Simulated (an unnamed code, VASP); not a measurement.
LuScN2: VASP beside the unnamed code

File POSCAR:

```
LuScN2
1.0
    3.3367831718      0.0000000000      0.0000000000
    0.0000000000      3.3367831718      0.0000000000
    0.0000000000      0.0000000000      4.7094120867
Sc N Lu
1 2 1
Direct
    0.0000000000      0.0000000000      0.0000000000
    0.0000000000      0.0000000000      0.5000000000
    0.5000000000      0.5000000000      0.0000000000
    0.5000000000      0.5000000000      0.5000000000
```

Contents of INCAR.step1:

```
  ALGO = Normal
  EDIFF = 1E-4
  ENCUT = 520
  GGA = PE
  ISMEAR = -1
  LASPH = True
  LCHARG = False
  LREAL = False
  LWAVE = True
  NBANDS = 31
  NELM = 100
  PREC = Accurate
  SIGMA = 0.02
```

INCAR.step2

```
  ALGO = Normal
  EDIFF = 1E-6
  ENCUT = 520
  ISIF = 2
  ISMEAR = -1
  ISTART = 1
  LASPH = True
  LCHARG = False
  LMIXTAU = True
  LREAL = False
  LWAVE = False
  METAGGA = R2SCAN
  NBANDS = 31
  NELM = 100
  PREC = Accurate
  SIGMA = 0.02
```

The input KPOINTS:

```
k-points
0
Gamma
  6 6 4
```

Input for the unnamed code:

```yaml
crystal:
  lattice:
    - [3.3367831718, 0.0, 0.0]
    - [0.0, 3.3367831718, 0.0]
    - [0.0, 0.0, 4.7094120867]
  atoms:
    - { symbol: Sc, position: [0.0, 0.0, 0.0] }
    - { symbol: "N", position: [0.0, 0.0, 0.5] }
    - { symbol: Lu, position: [0.5, 0.5, 0.5] }
    - { symbol: "N", position: [0.5, 0.5, 0.0] }
kpoints:
  mp_grid: { grid: [6, 6, 4] }
hamiltonian:
  xc: r2scan
scf:
  occupations: { method: fermi_dirac, width: 0.02 }
  n_extra_bands: 5
output:
  forces: true
  stress: true
  eigenvalues: true
```

Alike in both runs: task single point; functional r2SCAN; k mesh 6 × 6 × 4; occupations fermi-dirac, width 0.02 eV; no spin polarisation.

|  | VASP | unnamed code |
| --- | --- | --- |
| version | VASP 6.6.1 | unnamed code |
| potentials or method | VASP PAW PBE potentials, release 64 (Sc_sv, N, Lu) | plane waves, PAW |
| plane-wave cutoff (eV) | 520 | 500 |
| valence electrons in the cell | 46 | 46 |

The unnamed code gave:

| Quantity | Value |
| --- | --- |
| pressure (GPa) | -10.1 |

Task: What did VASP give for the same quantities?

Result: Pressure (GPa): -8.8.

VASP's potentials were made for PBE, not for r2SCAN.

Spin-orbit coupling is off throughout.

Run times:

- unnamed code: 4.7 s of wall time on 2 threads of an Arm Neoverse V1, started by `dft run input.yaml --threads 2 --pin off --max-ram 2764MiB --backend cpu --events-out ev --progress --plain --runs-dir out`.

Each run was timed once on a host shared with other jobs, which can slow it. A time includes anything else that the run computed. The unnamed code was a development build.
